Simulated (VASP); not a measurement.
**Ru: single point with PBE**

Ru:

```
Ru
1.0
     8.16801    0.00000    0.00000
    -4.08401    7.07371    0.00000
     0.00000    0.00000    8.57401
Ru
36
Direct
  0.11111 0.22222 0.12500
  0.22222 0.11111 0.37500
  0.11111 0.22222 0.62500
  0.22222 0.11111 0.87500
  0.11111 0.55556 0.12500
  0.22222 0.44444 0.37500
  0.11111 0.55556 0.62500
  0.22222 0.44444 0.87500
  0.11111 0.88889 0.12500
  0.22222 0.77778 0.37500
  0.11111 0.88889 0.62500
  0.22222 0.77778 0.87500
  0.44444 0.22222 0.12500
  0.55556 0.11111 0.37500
  0.44444 0.22222 0.62500
  0.55556 0.11111 0.87500
  0.44444 0.55556 0.12500
  0.55556 0.44444 0.37500
  0.44444 0.55556 0.62500
  0.55556 0.44444 0.87500
  0.44444 0.88889 0.12500
  0.55556 0.77778 0.37500
  0.44444 0.88889 0.62500
  0.55556 0.77778 0.87500
  0.77778 0.22222 0.12500
  0.88889 0.11111 0.37500
  0.77778 0.22222 0.62500
  0.88889 0.11111 0.87500
  0.77778 0.55556 0.12500
  0.88889 0.44444 0.37500
  0.77778 0.55556 0.62500
  0.88889 0.44444 0.87500
  0.77778 0.88889 0.12500
  0.88889 0.77778 0.37500
  0.77778 0.88889 0.62500
  0.88889 0.77778 0.87500
```

- Program: VASP 6.6.1
- Task: single point
- Functional: PBE
- Potentials or basis: VASP PAW PBE potentials, release 64 (Ru_pv)
- Cutoff: 520 eV
- k mesh: 4 × 4 × 3
- Occupations: methfessel-paxton, width 0.1 eV
- Spin: no spin polarisation

* Pressure: -0.1 GPa
* Band gap on the k mesh: zero (bands 252 and 253 overlap by 0.64 eV)

Stress tensor (GPa, compression positive):
```
-0.99  0.00  0.00
 0.00 -0.99  0.00
 0.00  0.00  1.53
```

Levels at points of the mesh, in eV from the Fermi level:
```
           k point  band 249  band 250  band 251  band 252  band 253  band 254
(0.00, 0.00, 0.00)      0.20      0.20      0.20      0.58      0.58      0.58
(0.50, 0.00, 0.00)     -0.83     -0.07     -0.07      0.48      0.48      0.50
```

Run time: 6 min on 1 × NVIDIA H100 80GB with 1 thread of AMD EPYC 7R13 Processor (Zen 3), with other jobs on the host, peak memory 1.9 GiB.
